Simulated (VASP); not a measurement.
**As: single point with HSE06**

Crystal: As.

```
As
1.0
     2.73431    0.00000    0.00000
     0.00000    2.73431    0.00000
     0.00000    0.00000    2.73431
As
1
Direct
  0.00000 0.00000 0.00000
```

This isn't the form of As at room conditions, which is rhombohedral.

| Item | Value |
| --- | --- |
| Program | VASP 6.6.1 |
| Task | single point |
| Functional | HSE06 |
| Potentials or basis | VASP PAW PBE potentials, release 64 (As) |
| Cutoff | 400 eV |
| k mesh | 6 × 6 × 6 |
| Occupations | fermi-dirac, width 0.1 eV |
| Spin | no spin polarisation |
| Dipole correction | no |
| Grid for exact exchange (PRECFOCK) | Normal |
| Further INCAR settings | ALGO = Normal; EDIFF = 1e-06; NBANDS = 8 |
| Share of exact exchange | 0.25 |
| Screening parameter | 0.2079 1/Å |

| Property | Result |
| --- | --- |
| Pressure | -2.9 GPa |
| Band gap on the k mesh | zero (an odd number of electrons rules out a gap without spin polarisation) |

Levels at points of the mesh, in eV from the Fermi level:
```
           k point  band 1  band 2  band 3  band 4  band 5  band 6  band 7
(0.00, 0.00, 0.00)  -16.83    4.23    4.23    4.23    8.63    8.63   10.63
(0.50, 0.00, 0.00)  -13.47   -7.98    6.62    6.62   11.38   14.38   14.95
(0.50, 0.50, 0.00)   -9.95   -5.14   -5.14    2.55    8.83   16.69   17.80
(0.50, 0.50, 0.50)   -5.99   -2.53   -2.53   -2.53    6.07    6.07    6.07
```

It took 63 s on 1 thread of Intel(R) Xeon(R) Platinum 8559C (Emerald Rapids) (shared host), peak memory 0.21 GiB.

Caveat: the k points lie up to 0.38 Å⁻¹ apart, too coarse for converged energies and pressures of a metal; the PAW data sets were made with another functional, which shifts forces and pressure a little; an odd number of electrons without spin polarisation forces a metal; a magnetic or distorted state may lie lower.
